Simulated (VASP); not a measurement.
Ge: single point with LDA

Ge:

```
Ge
1.0
     0.00000    2.81077    2.81077
     2.81077    0.00000    2.81077
     2.81077    2.81077    0.00000
Ge
2
Cartesian
  0.0000 0.0000 0.0000
  1.4054 1.4054 1.4054
```

```json
{
 "Program": "VASP 6.6.1",
 "Task": "single point",
 "Functional": "LDA",
 "Potentials or basis": "VASP PAW LDA potentials, release 64 (Ge_d)",
 "Cutoff": "500 eV",
 "k mesh": "12 × 12 × 12",
 "Occupations": "gaussian, width 0.1 eV",
 "Spin": "no spin polarisation"
}
```

* Pressure: 0.2 GPa
* Band gap on the k mesh: 0.03 eV

Levels at points of the mesh, in eV from the valence-band top:
| k point | band 12 | band 13 | band 14 | band 15 | band 16 | band 17 |
| --- | --- | --- | --- | --- | --- | --- |
| (0.00, 0.00, 0.00) | 0.00 | 0.00 | 0.00 | 0.03 | 2.54 | 2.54 |
| (0.50, 0.00, 0.00) | -7.73 | -1.43 | -1.43 | 0.13 | 3.73 | 3.73 |
| (0.50, 0.50, 0.00) | -9.00 | -3.14 | -3.14 | 0.64 | 0.64 | 9.57 |

Wall time 51 s on 1 thread of Intel Xeon 8481C (shared host), peak memory 0.18 GiB.

Caveat: the smearing spreads over this small gap. A k mesh can miss the band edges.
